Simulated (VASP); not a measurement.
Crystal: Bi2Te3.

```xyz
5
Lattice="2.1634 1.2490 10.0283 -2.1634 1.2490 10.0283 0.0000 -2.4980 10.0283" Properties=species:S:1:pos:R:3 pbc="T T T"
Bi    0.0000    0.0000   18.0509
Bi    0.0000    0.0000   12.0339
Te    0.0000    0.0000   23.7821
Te    0.0000    0.0000    6.3028
Te    0.0000    0.0000    0.0000
```

Base run:

| Quantity | Value |
| --- | --- |
| Program | VASP 6.6.1 |
| Functional | r2SCAN |
| Potentials or basis | VASP PAW PBE potentials, release 64 (Bi_d, Te) |
| Cutoff | 520 eV |
| k mesh | 7 × 7 × 7 |
| Occupations | fermi-dirac, width 0.05 eV |
| Spin | no spin polarisation |

Its results: band gap on the k mesh 0.48 eV; pressure 3.8 GPa; largest force 0.013 eV/Å.

Question: The run is repeated on the same cell with these changes: functional from r2SCAN to revPBE; dispersion from none to D3(BJ). What comes out?

Answer: Band gap on the k mesh 0.29 eV; pressure 0.9 GPa; largest force 0.243 eV/Å.

Several settings changed at once.

Caveats: the PAW data sets were made with another functional, which shifts forces and pressure a little; spin-orbit coupling is left out, which moves the levels of the heavy elements; the cell stands under pressure (at least some runs).

A k mesh can miss the band edges.

Wall-clock times with 5 atoms in the input: revPBE+D3(BJ) single point, 20 min on one MPI rank of AMD EPYC 7R13 (Zen 3); r2SCAN single point, 62 min on one MPI rank of Intel Xeon Platinum 8488C (Sapphire Rapids). Launch command: `mpirun -np 1 vasp_std > vasp.out`. The times give a sense of scale, and aren't a controlled comparison. The hosts were shared with other jobs.
